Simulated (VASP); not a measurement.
# SiGe in VASP: single point with PBE+D3(BJ)

Aim: the single point of SiGe with PBE+D3(BJ).

Program: VASP 6.6.1. These are calculated values, not measurements. Logs are shortened: lines on timing, memory, paths and dates and some standing lists are left out, and cuts for length are marked.

## Step 1: The cell of the first run

The cell holds a slab with vacuum, 2 atoms: a = 3.921 Å, b = 3.921 Å, c = 19.438 Å, α = 90.00°, β = 90.00°, γ = 120.00°.

## Step 2: Single point, PBE+D3(BJ)

Contents of INCAR:

```
SYSTEM = SiGe
PREC     = Accurate       ! precision mode
ENCUT    = 410            ! plane-wave cutoff, eV
EDIFF    = 1E-6           ! SCF threshold, eV
ISMEAR   = 0              ! smearing method
SIGMA    = 0.1            ! smearing width, eV
LREAL    = .FALSE.        ! projectors in reciprocal space
LASPH    = .TRUE.         ! aspherical terms in the spheres
NELM     = 120            ! most SCF steps
ALGO     = Normal         ! electronic algorithm
ISIF     = 2              ! what is computed and relaxed
LWAVE    = .FALSE.        ! write WAVECAR
LCHARG   = .FALSE.        ! write CHGCAR
LDIPOL   = .TRUE.       
IDIPOL   = 3            
DIPOL    = 0.5 0.5 0.221
GGA      = PE             ! functional
IVDW     = 12             ! dispersion correction
NBANDS   = 16             ! bands
GGA_COMPAT= .FALSE.      
NELMDL   = -8
```

Contents of KPOINTS:

```
regular mesh
0
G
  9 9 1
  0 0 0
```

Contents of POSCAR:

```
SiGe
1.0
    3.9205606331      0.0000000000      0.0000000000
   -1.9602803165      3.3953051054      0.0000000000
    0.0000000000      0.0000000000     19.4382206775
Si Ge
1 1
Direct
    0.3333333333      0.6666666667      0.2360411868
    0.6666666667      0.3333333333      0.2057801517
```

Potentials or basis: VASP PAW PBE potentials, release 64 (Si, Ge_d).

Launch:

```
$ cat potpaw_PBE.64/Si/POTCAR potpaw_PBE.64/Ge_d/POTCAR > POTCAR
$ mpirun -np 1 vasp_std > vasp.out
```

OUTCAR:

```text
SYSTEM = SiGe
   PREC = Accurate
   ENCUT = 410
   EDIFF = 1E-6
   ISMEAR = 0
   LREAL = .FALSE.
   LASPH = .TRUE.
   NELM = 120
   ISIF = 2
   GGA = PE
   IVDW = 12
   NELMDL = -8
 IVDW          = 12

 ion  position               nearest neighbor table
   1  0.333  0.667  0.236-   2 2.34   2 2.34   2 2.34
   2  0.667  0.333  0.206-   1 2.34   1 2.34   1 2.34

  LATTYP: Found a hexagonal cell.
 ALAT       =     3.9205606331
 C/A-ratio  =     4.9580206753

  Lattice vectors:

 A1 = (   3.9205606331,   0.0000000000,   0.0000000000)
 A2 = (  -1.9602803165,   3.3953051054,   0.0000000000)
 A3 = (   0.0000000000,   0.0000000000,  19.4382206775)

Analysis of symmetry for initial positions (statically):
=====================================================================
 Subroutine PRICEL returns:
 Original cell was already a primitive cell.

 Routine SETGRP: Setting up the symmetry group for a
 hexagonal supercell.

 Subroutine GETGRP returns: Found  6 space group operations
 (whereof  6 operations were pure point group operations)
 out of a pool of 24 trial point group operations.

The static configuration has the point symmetry C_3v.

Analysis of symmetry for dynamics (positions and initial velocities):
=====================================================================
 Subroutine PRICEL returns:
 Original cell was already a primitive cell.

 Routine SETGRP: Setting up the symmetry group for a
 hexagonal supercell.

 Subroutine GETGRP returns: Found  6 space group operations
 (whereof  6 operations were pure point group operations)
 out of a pool of 24 trial point group operations.

The dynamic configuration has the point symmetry C_3v.

 Subroutine INISYM returns: Found  6 space group operations
 (whereof  6 operations are pure point group operations),
 and found     1 'primitive' translations

----------------------------------------------------------------------------------------

                                     Primitive cell

  volume of cell :     258.7519

  direct lattice vectors                    reciprocal lattice vectors
     3.920560633  0.000000000  0.000000000     0.255065562  0.147262171  0.000000000
    -1.960280317  3.395305105  0.000000000     0.000000000  0.294524341  0.000000000
     0.000000000  0.000000000 19.438220677     0.000000000  0.000000000  0.051445038

  length of vectors
     3.920560633  3.920560633 19.438220677     0.294524341  0.294524341  0.051445038

  position of ions in fractional coordinates (direct lattice)
     0.333333333  0.666666667  0.236041187
     0.666666667  0.333333333  0.205780152

  ion indices of the primitive-cell ions
   primitive index   ion index
                 1           1
                 2           2

----------------------------------------------------------------------------------------

 KPOINTS: regular mesh

Automatic generation of k-mesh.
 Grid dimensions read from file:
 generate k-points for:    9    9    1

 Generating k-lattice:

  Cartesian coordinates                     Fractional coordinates (reciprocal lattice)
     0.028340618  0.016362463  0.000000000     0.111111111 -0.000000000  0.000000000
     0.000000000  0.032724927  0.000000000     0.000000000  0.111111111  0.000000000
     0.000000000  0.000000000  0.051445038     0.000000000  0.000000000  1.000000000

  Length of vectors
     0.032724927  0.032724927  0.051445038

  Shift w.r.t. Gamma in fractional coordinates (k-lattice)
     0.000000000  0.000000000  0.000000000

 Subroutine IBZKPT returns following result:
 ===========================================

 Found     12 irreducible k-points:

 Following reciprocal coordinates:
            Coordinates               Weight
  0.000000  0.000000  0.000000      1.000000
  0.111111  0.000000  0.000000      6.000000
  0.222222  0.000000  0.000000      6.000000
  0.333333  0.000000  0.000000      6.000000
  0.444444  0.000000  0.000000      6.000000
  0.111111  0.111111  0.000000      6.000000
  0.222222  0.111111  0.000000     12.000000
  0.333333  0.111111  0.000000     12.000000
  0.444444  0.111111  0.000000      6.000000
  0.222222  0.222222  0.000000      6.000000
  0.333333  0.222222  0.000000     12.000000
  0.333333  0.333333  0.000000      2.000000
   k-points           NKPTS =     12   k-points in BZ     NKDIM =     12   number of bands    NBANDS=     16
   number of dos      NEDOS =    301   number of ions     NIONS =      2
   total plane-waves  NPLWV = 100352
   dimension x,y,z NGX =    28 NGY =   28 NGZ =  128
   dimension x,y,z NGXF=    56 NGYF=   56 NGZF=  256
   ions per type =               1   1
   NGX,Y,Z   is equivalent  to a cutoff of  11.87, 11.87, 10.95 a.u.
   NGXF,Y,Z  is equivalent  to a cutoff of  23.75, 23.75, 21.89 a.u.
 SYSTEM =  SiGe
   PREC   = accura    normal or accurate (medium, high low for compatibility)
   ISTART =      0    job   : 0-new  1-cont  2-samecut
   ICHARG =      2    charge: 1-file 2-atom 10-const
   ISPIN  =      1    spin polarized calculation?
   LNONCOLLINEAR =      F non collinear calculations
   LSORBIT =      F    spin-orbit coupling
   LASPH  =      T    aspherical Exc in radial PAW
   ENCUT  =  410.0 eV  30.13 Ry    5.49 a.u.   6.47  6.47 32.09*2*pi/ulx,y,z
   NELM   =    120;   NELMIN=  2; NELMDL= -8     # of ELM steps
   EDIFF  = 0.1E-05   stopping-criterion for ELM
   LREAL  =      F    real-space projection
   EDIFFG = 0.1E-04   stopping-criterion for IOM
   NSW    =      0    number of steps for IOM
   IBRION =     -1    ionic relax: 0-MD 1-quasi-New 2-CG
   NFREE  =      0    steps in history (QN), initial steepest desc. (CG)
   ISIF   =      2    stress and relaxation
   ISYM   =      2    0-nonsym 1-usesym 2-fastsym
   POTIM  = 0.5000    time-step for ionic-motion
   TEBEG  =    0.0;   TEEND  =   0.0 temperature during run
   PSTRESS=    0.0 pullay stress
   NELECT =      18.0000    total number of electrons
   NUPDOWN=      -1.0000    fix difference up-down
   EMIN   =  10.00;   EMAX   =-10.00  energy-range for DOS
   EFERMI =   0.00;   METHOD = LEGACY
   ISMEAR =     0;   SIGMA  =   0.10  broadening in eV -4-tet -1-fermi 0-gaus
   EFERMI_NEDOS =   21; number of points for ismear=-14 and -15
   IALGO  =     38    algorithm
   IMIX   =      4    mixing-type and parameters
     AMIX     =   0.40;   BMIX     =  1.00
     AMIX_MAG =   1.60;   BMIX_MAG =  1.00
  volume/ion in A,a.u.               =     129.38       873.07
  Fermi-wavevector in a.u.,A,eV,Ry     =   0.673294  1.272340  6.167852  0.453324
  Thomas-Fermi vector in A             =   1.749670
   LORBIT       =      0    0 simple, 1 ext, 2 COOP (PROOUT), +10 PAW based schemes
   GGA     = PE    functional components
   LHFCALC =     F    Hartree Fock is set to
   AEXX    =    0.0000 exact exchange contribution
   IVDW    =    12    specifies the selected vdW correction
   LEPSILON=     F    determine dielectric tensor
   LRPA    =     F    only Hartree local field effects (RPA)
 non-spin polarized calculation
 Gauss-broadening in eV      SIGMA  =   0.10
  energy-cutoff  :      410.00
  volume of cell :      258.75
 maximum number of plane-waves:      4937
 NGX is ok and might be reduce to    28
   NGX = 13   NGY = 13   NGZ = 65

 dipolmoment           0.000000      0.000000     -0.000004 electrons x Angstroem

 number of electron      17.9999990 magnetization

 dipolmoment           0.000000      0.000000      0.007426 electrons x Angstroem

 Free energy of the ion-electron system (eV)
  ---------------------------------------------------
  ext. energy  EPLUGINS =         0.00000000
  ---------------------------------------------------
  free energy    TOTEN  =        -8.76330236 eV

  energy without entropy =       -8.76051805  energy(sigma->0) =       -8.76191021

 E-fermi :  -2.9037     XC(G=0):  -2.2987

 val. band max:       -2.9062923419   @ k =   0.3333   0.3333   0.0000
 cond. band min:      -2.9011942749   @ k =   0.3333   0.3333   0.0000
 fundamental gap:      0.0050980670
 Fermi energy:        -2.9037433083

 k-point     1 :       0.0000    0.0000    0.0000
  band No.  band energies     occupation
      1     -27.3003      2.00000
      2     -27.2684      2.00000
      3     -27.2684      2.00000
      4     -27.2238      2.00000
      5     -27.2238      2.00000
      6     -14.2007      2.00000
[... 8 lines left out ...]
     15       1.6645      0.00000
     16       2.5472      0.00000

 k-point     2 :       0.1111    0.0000    0.0000
  band No.  band energies     occupation
      1     -27.2995      2.00000
      2     -27.2688      2.00000
      3     -27.2684      2.00000
      4     -27.2240      2.00000
      5     -27.2227      2.00000
      6     -14.0600      2.00000
[... 8 lines left out ...]
     15       1.7938      0.00000
     16       2.5376      0.00000

 k-point     3 :       0.2222    0.0000    0.0000
  band No.  band energies     occupation
      1     -27.2977      2.00000
      2     -27.2700      2.00000
      3     -27.2684      2.00000
      4     -27.2243      2.00000
      5     -27.2200      2.00000
      6     -13.6447      2.00000
[... 8 lines left out ...]
     15       2.3846      0.00000
     16       2.6779      0.00000

 k-point     4 :       0.3333    0.0000    0.0000
  band No.  band energies     occupation
      1     -27.2955      2.00000
      2     -27.2713      2.00000
      3     -27.2684      2.00000
      4     -27.2246      2.00000
      5     -27.2168      2.00000
      6     -12.9869      2.00000
[... 8 lines left out ...]
     15       3.6088      0.00000
     16       4.1419      0.00000
[... 96 lines left out ...]
 k-point    10 :       0.2222    0.2222    0.0000
  band No.  band energies     occupation
      1     -27.2944      2.00000
      2     -27.2715      2.00000
      3     -27.2689      2.00000
      4     -27.2233      2.00000
      5     -27.2169      2.00000
      6     -12.6001      2.00000
[... 8 lines left out ...]
     15       3.4306      0.00000
     16       3.6924      0.00000

 k-point    11 :       0.3333    0.2222    0.0000
  band No.  band energies     occupation
      1     -27.2932      2.00000
      2     -27.2719      2.00000
      3     -27.2692      2.00000
      4     -27.2225      2.00000
      5     -27.2163      2.00000
      6     -11.8647      2.00000
[... 8 lines left out ...]
     15       4.4318      0.00000
     16       4.5459      0.00000

 k-point    12 :       0.3333    0.3333    0.0000
  band No.  band energies     occupation
      1     -27.2927      2.00000
      2     -27.2718      2.00000
      3     -27.2696      2.00000
      4     -27.2212      2.00000
      5     -27.2173      2.00000
      6     -11.4082      2.00000
[... 8 lines left out ...]
     15       4.0564      0.00000
     16       4.2537      0.00000

------------------------ aborting loop because EDIFF is reached ----------------------------------------

 vacuum level on the upper side and lower side of the slab       (xc-potential included)        -0.047        -0.141

 Edisp (eV)   -0.34501

 E8    (eV) :    -0.1590

  FORCE on cell =-STRESS in cart. coord.  units (eV):
  Direction    XX          YY          ZZ          XY          YZ          ZX
  --------------------------------------------------------------------------------------
  -------------------------------------------------------------------------------------
  Total      -0.08021    -0.08021    -0.06276    -0.00000     0.00000     0.00000
  in kB      -0.49665    -0.49665    -0.38860    -0.00000     0.00000     0.00000
  external pressure =       -0.46 kB  Pullay stress =        0.00 kB

 VOLUME and BASIS-vectors are now :
 -----------------------------------------------------------------------------
  energy-cutoff  :      410.00
  volume of cell :      258.75
      direct lattice vectors                 reciprocal lattice vectors
     3.920560633  0.000000000  0.000000000     0.255065562  0.147262171  0.000000000
    -1.960280317  3.395305105  0.000000000     0.000000000  0.294524341  0.000000000
     0.000000000  0.000000000 19.438220677     0.000000000  0.000000000  0.051445038

 POSITION                                       TOTAL-FORCE (eV/Angst)
 -----------------------------------------------------------------------------------
     -0.00000      2.26354      4.58822         0.000000     -0.000000     -0.007494
      1.96028      1.13177      4.00000        -0.000000      0.000000      0.007494
 -----------------------------------------------------------------------------------
    total drift:                               -0.000001      0.000001      0.000568

  FREE ENERGIE OF THE ION-ELECTRON SYSTEM (eV)
  ---------------------------------------------------
  free  energy   TOTEN  =        -9.1083140849 eV

  energy  without entropy=       -9.1055297732  energy(sigma->0) =       -9.10692193

 vacuum level on the upper side and lower side of the slab         1.612         1.517
```

It took 3.1 min on 1 thread of Intel Xeon 8259CL, shared host; peak memory 0.31 GiB.

Results:

```yaml
Free_energy: -9.1083 eV
Largest_force: 0.007 eV/Å
Dispersion_energy_per_atom: -0.173 eV
```

Forces on the atoms (eV/Å):
```
Si   0.000  0.000 -0.007
Ge   0.000  0.000  0.007
```
